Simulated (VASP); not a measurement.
# Al2O3 (R-3c) in VASP: further runs

Runs on Al2O3. Level: r2SCAN. Tasks: single point, relaxation of cell and atoms.

Program: VASP 6.6.1. These are calculated values, not measurements. Logs are shortened: lines on timing, memory, paths and dates and some standing lists are left out, and cuts for length are marked.

**Experimental background.**

“Multi-petahertz electron interference in Cr:Al2O3 solid-state material”, 2018, pmc:5906618 quotes, for a bulk crystal of Al2O3: band gap 8.7 eV (optical).

How close the calculation comes is told below.

### 1 The cell of the first run

Symmetry: R-3c, No. 167, trigonal system. Conventional cell: a = 4.759 Å, b = 4.759 Å, c = 12.995 Å, α = 90.00°, β = 90.00°, γ = 120.00°. Al (site symmetry 3) has 6 O at 1.86 to 1.97 Å within 2.5 Å. O (site symmetry 2) has 4 Al at 1.86 to 1.97 Å and 12 O at 2.53 to 2.87 Å within 2.9 Å.

### 2 Single point, r2SCAN

File POSCAR:

```
Al2O3
1.0
    2.3794096196      1.3737527844      4.3316418268
   -2.3794096196      1.3737527844      4.3316418268
    0.0000000000     -2.7475055688      4.3316418267
Al O
4 6
Direct
    0.3519116218      0.3519116218      0.3519116218
    0.1480883782      0.1480883782      0.1480883782
    0.6480883782      0.6480883782      0.6480883782
    0.8519116218      0.8519116218      0.8519116218
    0.5563668379      0.9436331621      0.2500000000
    0.2500000000      0.5563668379      0.9436331621
    0.9436331621      0.2500000000      0.5563668379
    0.4436331621      0.0563668379      0.7500000000
    0.7500000000      0.4436331621      0.0563668379
    0.0563668379      0.7500000000      0.4436331621
```

File INCAR.step1:

```
PREC = Accurate
ENCUT = 520
ISMEAR = 0
SIGMA = 0.01
LREAL = False
LASPH = True
NELM = 60
NBANDS = 35
GGA = PE
ALGO = Normal
EDIFF = 1E-4
LWAVE = True
LCHARG = False
```

File INCAR.step2:

```
PREC = Accurate
ENCUT = 520
EDIFF = 1E-6
ISMEAR = 0
SIGMA = 0.01
LREAL = False
LASPH = True
NELM = 60
ALGO = Normal
ISIF = 2
LWAVE = False
LCHARG = False
METAGGA = R2SCAN
LMIXTAU = True
NBANDS = 35
ISTART = 1
```

File KPOINTS:

```
regular mesh
0
Gamma
  5 5 5
```

Potentials or basis: VASP PAW PBE potentials, release 64 (Al, O).

Command:

```
> cat potpaw_PBE.64/Al/POTCAR potpaw_PBE.64/O/POTCAR > POTCAR
> cp INCAR.step1 INCAR
> mpirun -np 1 vasp_std > vasp.out
> cp INCAR.step2 INCAR
> mpirun -np 1 vasp_std > vasp.out
```

OUTCAR:

```text
PREC = Accurate
   ENCUT = 520
   EDIFF = 1E-6
   ISMEAR = 0
   LREAL = False
   LASPH = True
   NELM = 60
   ISIF = 2
   METAGGA = R2SCAN
   ISTART = 1

 ion  position               nearest neighbor table
   1  0.352  0.352  0.352-   8 1.86  10 1.86   9 1.86   6 1.97   5 1.97   7 1.97   2 2.65   3 2.79
                             3 2.79   3 2.79   2 3.22   2 3.22   2 3.22
   2  0.148  0.148  0.148-   8 1.86   9 1.86  10 1.86   7 1.97   5 1.97   6 1.97   1 2.65   4 2.79
                             4 2.79   4 2.79   1 3.22   1 3.22   1 3.22
   3  0.648  0.648  0.648-   5 1.86   7 1.86   6 1.86   9 1.97   8 1.97  10 1.97   4 2.65   1 2.79
                             1 2.79   1 2.79   4 3.22   4 3.22   4 3.22
   4  0.852  0.852  0.852-   5 1.86   6 1.86   7 1.86  10 1.97   8 1.97   9 1.97   3 2.65   2 2.79
                             2 2.79   2 2.79   3 3.22   3 3.22   3 3.22
   5  0.556  0.944  0.250-   3 1.86   4 1.86   1 1.97   2 1.97
   6  0.250  0.556  0.944-   4 1.86   3 1.86   1 1.97   2 1.97
   7  0.944  0.250  0.556-   3 1.86   4 1.86   2 1.97   1 1.97
   8  0.444  0.056  0.750-   1 1.86   2 1.86   3 1.97   4 1.97
   9  0.750  0.444  0.056-   2 1.86   1 1.86   3 1.97   4 1.97
  10  0.056  0.750  0.444-   1 1.86   2 1.86   4 1.97   3 1.97

  LATTYP: Found a trigonal (rhomboedric) cell.
 ALAT       =     5.1295134044
 COS(alpha) =     0.5696556716

  Lattice vectors:

 A1 = (   2.3794096196,   1.3737527844,   4.3316418268)
 A2 = (  -2.3794096196,   1.3737527844,   4.3316418268)
 A3 = (   0.0000000000,  -2.7475055688,   4.3316418267)

Analysis of symmetry for initial positions (statically):
=====================================================================
 Subroutine PRICEL returns:
 Original cell was already a primitive cell.

 Routine SETGRP: Setting up the symmetry group for a
 trigonal (rhombohedral) supercell.

 Subroutine GETGRP returns: Found 12 space group operations
 (whereof  6 operations were pure point group operations)
 out of a pool of 12 trial point group operations.

The static configuration has the point symmetry S_6 .
 The point group associated with its full space group is D_3d.

Analysis of symmetry for dynamics (positions and initial velocities):
=====================================================================
 Subroutine PRICEL returns:
 Original cell was already a primitive cell.

 Routine SETGRP: Setting up the symmetry group for a
 trigonal (rhombohedral) supercell.

 Subroutine GETGRP returns: Found 12 space group operations
 (whereof  6 operations were pure point group operations)
 out of a pool of 12 trial point group operations.

The dynamic configuration has the point symmetry S_6 .
 The point group associated with its full space group is D_3d.

 Subroutine INISYM returns: Found 12 space group operations
 (whereof  6 operations are pure point group operations),
 and found     1 'primitive' translations

----------------------------------------------------------------------------------------

                                     Primitive cell

  volume of cell :      84.9536

  direct lattice vectors                    reciprocal lattice vectors
     2.379409620  1.373752784  4.331641827     0.210136160  0.121322168  0.076953115
    -2.379409620  1.373752784  4.331641827    -0.210136160  0.121322168  0.076953115
     0.000000000 -2.747505569  4.331641827     0.000000000 -0.242644337  0.076953115

  length of vectors
     5.129513404  5.129513404  5.129513404     0.254554623  0.254554623  0.254554623

  position of ions in fractional coordinates (direct lattice)
     0.351911622  0.351911622  0.351911622
     0.148088378  0.148088378  0.148088378
     0.648088378  0.648088378  0.648088378
     0.851911622  0.851911622  0.851911622
     0.556366838  0.943633162  0.250000000
     0.250000000  0.556366838  0.943633162
     0.943633162  0.250000000  0.556366838
     0.443633162  0.056366838  0.750000000
     0.750000000  0.443633162  0.056366838
     0.056366838  0.750000000  0.443633162

  ion indices of the primitive-cell ions
   primitive index   ion index
                 1           1
                 2           2
                 3           3
                 4           4
                 5           5
                 6           6
                 7           7
                 8           8
                 9           9
                10          10

----------------------------------------------------------------------------------------

 KPOINTS: regular mesh

Automatic generation of k-mesh.
 Grid dimensions read from file:
 generate k-points for:    5    5    5

 Generating k-lattice:

  Cartesian coordinates                     Fractional coordinates (reciprocal lattice)
     0.042027232  0.024264434  0.015390623     0.200000000 -0.000000000  0.000000000
    -0.042027232  0.024264434  0.015390623    -0.000000000  0.200000000  0.000000000
     0.000000000 -0.048528867  0.015390623     0.000000000  0.000000000  0.200000000

  Length of vectors
     0.050910925  0.050910925  0.050910925

  Shift w.r.t. Gamma in fractional coordinates (k-lattice)
     0.000000000  0.000000000  0.000000000

 Subroutine IBZKPT returns following result:
 ===========================================

 Found     19 irreducible k-points:

 Following reciprocal coordinates:
            Coordinates               Weight
  0.000000  0.000000  0.000000      1.000000
  0.200000  0.000000 -0.000000      6.000000
  0.400000  0.000000 -0.000000      6.000000
  0.200000  0.200000 -0.000000      6.000000
  0.400000  0.200000 -0.000000     12.000000
 -0.400000  0.200000  0.000000     12.000000
[... 11 lines left out ...]
  0.400000  0.400000  0.400000      2.000000
 -0.400000  0.400000  0.400000      6.000000
   k-points           NKPTS =     19   k-points in BZ     NKDIM =     19   number of bands    NBANDS=     35
   number of dos      NEDOS =    301   number of ions     NIONS =     10
   total plane-waves  NPLWV =  64000
   dimension x,y,z NGX =    40 NGY =   40 NGZ =   40
   dimension x,y,z NGXF=    80 NGYF=   80 NGZF=   80
   ions per type =               4   6
   NGX,Y,Z   is equivalent  to a cutoff of  12.96, 12.96, 12.96 a.u.
   NGXF,Y,Z  is equivalent  to a cutoff of  25.93, 25.93, 25.93 a.u.
 SYSTEM =  unknown system
   PREC   = accura    normal or accurate (medium, high low for compatibility)
   ISTART =      1    job   : 0-new  1-cont  2-samecut
   ICHARG =      0    charge: 1-file 2-atom 10-const
   ISPIN  =      1    spin polarized calculation?
   LNONCOLLINEAR =      F non collinear calculations
   LSORBIT =      F    spin-orbit coupling
   LASPH  =      T    aspherical Exc in radial PAW
   ENCUT  =  520.0 eV  38.22 Ry    6.18 a.u.   9.54  9.54  9.54*2*pi/ulx,y,z
   NELM   =     60;   NELMIN=  2; NELMDL=  0     # of ELM steps
   EDIFF  = 0.1E-05   stopping-criterion for ELM
   LREAL  =      F    real-space projection
   EDIFFG = 0.1E-04   stopping-criterion for IOM
   NSW    =      0    number of steps for IOM
   IBRION =     -1    ionic relax: 0-MD 1-quasi-New 2-CG
   NFREE  =      0    steps in history (QN), initial steepest desc. (CG)
   ISIF   =      2    stress and relaxation
   ISYM   =      2    0-nonsym 1-usesym 2-fastsym
   POTIM  = 0.5000    time-step for ionic-motion
   TEBEG  =    0.0;   TEEND  =   0.0 temperature during run
   PSTRESS=    0.0 pullay stress
   NELECT =      48.0000    total number of electrons
   NUPDOWN=      -1.0000    fix difference up-down
   EMIN   =  10.00;   EMAX   =-10.00  energy-range for DOS
   EFERMI =   0.00;   METHOD = LEGACY
   ISMEAR =     0;   SIGMA  =   0.01  broadening in eV -4-tet -1-fermi 0-gaus
   EFERMI_NEDOS =   21; number of points for ismear=-14 and -15
   IALGO  =     38    algorithm
   IMIX   =      4    mixing-type and parameters
     AMIX     =   0.40;   BMIX     =  1.00
     AMIX_MAG =   1.60;   BMIX_MAG =  1.00
  volume/ion in A,a.u.               =       8.50        57.33
  Fermi-wavevector in a.u.,A,eV,Ry     =   1.353406  2.557566 24.921892  1.831707
  Thomas-Fermi vector in A             =   2.480664
   LORBIT       =      0    0 simple, 1 ext, 2 COOP (PROOUT), +10 PAW based schemes
   METAGGA = R2SCAN    functional components
   LHFCALC =     F    Hartree Fock is set to
   AEXX    =    0.0000 exact exchange contribution
   IVDW    =     0    specifies the selected vdW correction
   LEPSILON=     F    determine dielectric tensor
   LRPA    =     F    only Hartree local field effects (RPA)
 non-spin polarized calculation
 Gauss-broadening in eV      SIGMA  =   0.01
  energy-cutoff  :      520.00
  volume of cell :       84.95
 maximum number of plane-waves:      2303
 NGX is ok and might be reduce to    40

 number of electron      48.0000013 magnetization

 Free energy of the ion-electron system (eV)
  ---------------------------------------------------
  ext. energy  EPLUGINS =         0.00000000
  ---------------------------------------------------
  free energy    TOTEN  =       -96.26971349 eV

  energy without entropy =      -96.26971349  energy(sigma->0) =      -96.26971349

 E-fermi :   5.8426     XC(G=0): -12.2310

 val. band max:        5.7402058483   @ k =   0.0000   0.0000   0.0000
 cond. band min:      12.8956288099   @ k =   0.0000   0.0000   0.0000
 fundamental gap:      7.1554229616
 Fermi energy:         5.8425833504

 k-point     1 :       0.0000    0.0000    0.0000
  band No.  band energies     occupation
      1     -14.4649      2.00000
      2     -12.1735      2.00000
      3     -11.8977      2.00000
      4     -11.8977      2.00000
      5     -11.5888      2.00000
      6     -11.5888      2.00000
[... 27 lines left out ...]
     34      20.6481      0.00000
     35      21.5892      0.00000
[... 653 lines left out ...]
      5     -11.6563      2.00000
      6     -11.5928      2.00000
[... 27 lines left out ...]
     34      20.0334      0.00000
     35      21.0006      0.00000

------------------------ aborting loop because EDIFF is reached ----------------------------------------

  FORCE on cell =-STRESS in cart. coord.  units (eV):
  Direction    XX          YY          ZZ          XY          YZ          ZX
  --------------------------------------------------------------------------------------
  -------------------------------------------------------------------------------------
  Total       -0.2428567     -0.2428567     -0.2863812      0.0000000     -0.0000000      0.0000000
  in kB       -4.5801433     -4.5801433     -5.4009907      0.0000000     -0.0000000      0.0000000
  external PRESSURE =      -4.8537591 kB  Pullay stress =       0.0000000 kB

 VOLUME and BASIS-vectors are now :
 -----------------------------------------------------------------------------
  energy-cutoff  :      520.00
  volume of cell :       84.95
      direct lattice vectors                 reciprocal lattice vectors
     2.379409620  1.373752784  4.331641827     0.210136160  0.121322168  0.076953115
    -2.379409620  1.373752784  4.331641827    -0.210136160  0.121322168  0.076953115
     0.000000000 -2.747505569  4.331641827     0.000000000 -0.242644337  0.076953115

 POSITION                                       TOTAL-FORCE (eV/Angst)
 -----------------------------------------------------------------------------------
      0.00000      0.00000      4.57307         0.000000     -0.000000     -0.018837
      0.00000      0.00000      1.92440         0.000000      0.000000      0.018837
      0.00000      0.00000      8.42186         0.000000     -0.000000      0.018837
      0.00000      0.00000     11.07053         0.000000      0.000000     -0.018837
     -0.92147      1.37375      7.58037        -0.012685     -0.000000     -0.000000
     -0.72897     -1.48489      7.58037         0.006342     -0.010985     -0.000000
      1.65044      0.11114      7.58037         0.006342      0.010985      0.000000
      0.92147     -1.37375      5.41455         0.012685     -0.000000     -0.000000
      0.72897      1.48489      5.41455        -0.006342      0.010985      0.000000
     -1.65044     -0.11114      5.41455        -0.006342     -0.010985     -0.000000
 -----------------------------------------------------------------------------------
    total drift:                               -0.000000     -0.000000     -0.000000

  FREE ENERGIE OF THE ION-ELECTRON SYSTEM (eV)
  ---------------------------------------------------
  free  energy   TOTEN  =       -96.2697134888 eV

  energy  without entropy=      -96.2697134888  energy(sigma->0) =      -96.26971349
```

Run time: 2.1 min. Hardware: 1 thread of Intel Xeon 6975P-C (Granite Rapids), shared host; peak memory 0.26 GiB.

Results:

- Free energy: -96.2697 eV
- Pressure: -0.5 GPa
- Largest force: 0.019 eV/Å
- Band gap on the k mesh: 7.16 eV

Forces on the atoms (eV/Å):
```
Al   0.000  0.000 -0.019
Al   0.000  0.000  0.019
Al   0.000  0.000  0.019
Al   0.000  0.000 -0.019
O   -0.013  0.000  0.000
O    0.006 -0.011  0.000
O    0.006  0.011  0.000
O    0.013  0.000  0.000
O   -0.006  0.011  0.000
O   -0.006 -0.011  0.000
```

Levels at points of the mesh, in eV from the valence-band top:
```tsv
k point	band 20	band 21	band 22	band 23	band 24	band 25	band 26	band 27	band 28	band 29
(0.00, 0.00, 0.00)	-0.52	-0.52	-0.05	-0.05	0.00	7.16	10.12	11.95	12.59	12.59
```

Caveat: the PAW data sets were made with another functional, which shifts forces and pressure a little.

### 3 Relaxation of cell and atoms, r2SCAN

File POSCAR:

```
Al2O3
1.0
    2.3802500000      1.3742379782      4.3318666667
   -2.3802500000      1.3742379782      4.3318666667
    0.0000000000     -2.7484759565      4.3318666667
Al O
4 6
Direct
    0.3521600000      0.3521600000      0.3521600000
    0.1478400000      0.1478400000      0.1478400000
    0.6478400000      0.6478400000      0.6478400000
    0.8521600000      0.8521600000      0.8521600000
    0.5566800000      0.9433200000      0.2500000000
    0.2500000000      0.5566800000      0.9433200000
    0.9433200000      0.2500000000      0.5566800000
    0.4433200000      0.0566800000      0.7500000000
    0.7500000000      0.4433200000      0.0566800000
    0.0566800000      0.7500000000      0.4433200000
```

File INCAR.step1:

```
SYSTEM = Al2O3
PREC = Accurate
ENCUT = 600
ISMEAR = 0
SIGMA = 0.01
LREAL = .FALSE.
LASPH = .TRUE.
NELM = 100
GGA = PE
ALGO = Normal
EDIFF = 1E-4
LWAVE = .TRUE.
LCHARG = .FALSE.
```

File INCAR.step2:

```
SYSTEM = Al2O3
PREC = Accurate
ENCUT = 600
EDIFF = 1E-7
ISMEAR = 0
SIGMA = 0.01
LREAL = .FALSE.
LASPH = .TRUE.
NELM = 100
ALGO = Normal
ISIF = 3
LWAVE = .FALSE.
LCHARG = .FALSE.
METAGGA = R2SCAN
LMIXTAU = .TRUE.
IBRION = 2
NSW = 80
EDIFFG = -0.002
ISTART = 1
```

File KPOINTS:

```
regular mesh
0
G
  5 5 5
  0 0 0
```

Potentials or basis: VASP PAW PBE potentials, release 64 (Al, O).

Command:

```
> cat potpaw_PBE.64/Al/POTCAR potpaw_PBE.64/O/POTCAR > POTCAR
> cp INCAR.step1 INCAR
> mpirun -np 1 vasp_std > vasp.out
> cp INCAR.step2 INCAR
> mpirun -np 1 vasp_std > vasp.out
```

Wall time 12 min (1 thread of Intel Xeon 6975P-C (Granite Rapids), shared host); peak memory 0.3 GiB.

Results (log left out):

```
Free energy                           : -96.2951 eV
Relaxed volume                        : 8.47 Å³/atom
Relaxed cell                          : a = 5.124 Å, b = 5.124 Å, c = 5.124 Å, α = 55.28°, β = 55.28°, γ = 55.28°
Space group after relaxing (to 0.1 Å) : R-3c (No. 167)
Energy gained by relaxing             : 0.2 meV/atom
Ionic steps                           : 8
Pressure after relaxing               : 0.0 GPa
Band gap on the k mesh                : 7.20 eV
```

Step by step:
```tsv
step	energy change (eV)	largest force (eV/Å)	pressure (GPa)	volume (Å³)
1	0.0000	0.0808	-1.02	85.02
2	-0.0012	0.0283	1.03	84.36
3	-0.0021	0.0327	0.25	84.61
4	-0.0021	0.0357	0.17	84.63
5	-0.0022	0.0074	-0.04	84.70
6	-0.0022	0.0059	-0.01	84.69
7	-0.0022	0.0056	-0.02	84.69
8	-0.0022	0.0020	0.00	84.68
```

Final structure:
```xyz
10
Lattice="2.3771 1.3724 4.3263 -2.3771 1.3724 4.3263 0.0000 -2.7448 4.3263" Properties=species:S:1:pos:R:3 pbc="T T T"
Al    0.0000    0.0000    4.5665
Al    0.0000    0.0000    1.9230
Al    0.0000    0.0000    8.4124
Al    0.0000    0.0000   11.0560
O    -0.9211    1.3724    7.5710
O    -0.7280   -1.4839    7.5710
O     1.6491    0.1115    7.5710
O     0.9211   -1.3724    5.4079
O     0.7280    1.4839    5.4079
O    -1.6491   -0.1115    5.4079
```

Levels at points of the mesh, in eV from the valence-band top:
```
           k point  band 21  band 22  band 23  band 24  band 25  band 26  band 27  band 28
(0.00, 0.00, 0.00)    -0.52    -0.05    -0.05     0.00     7.20    10.14    12.00    12.62
```

Caveat: the PAW data sets were made with another functional, which shifts forces and pressure a little. r2SCAN opens gaps a little over a GGA but as a rule still falls short of measured ones.

### 4 Against experiment

Step 2. Against the measured gap of Al2O3, 8.7 eV (optical; quoted in “Multi-petahertz electron interference in Cr:Al2O3 solid-state material”, 2018, pmc:5906618), the calculated 7.16 eV is off by -1.54 eV. The value is that of r2SCAN, without temperature or zero-point motion.
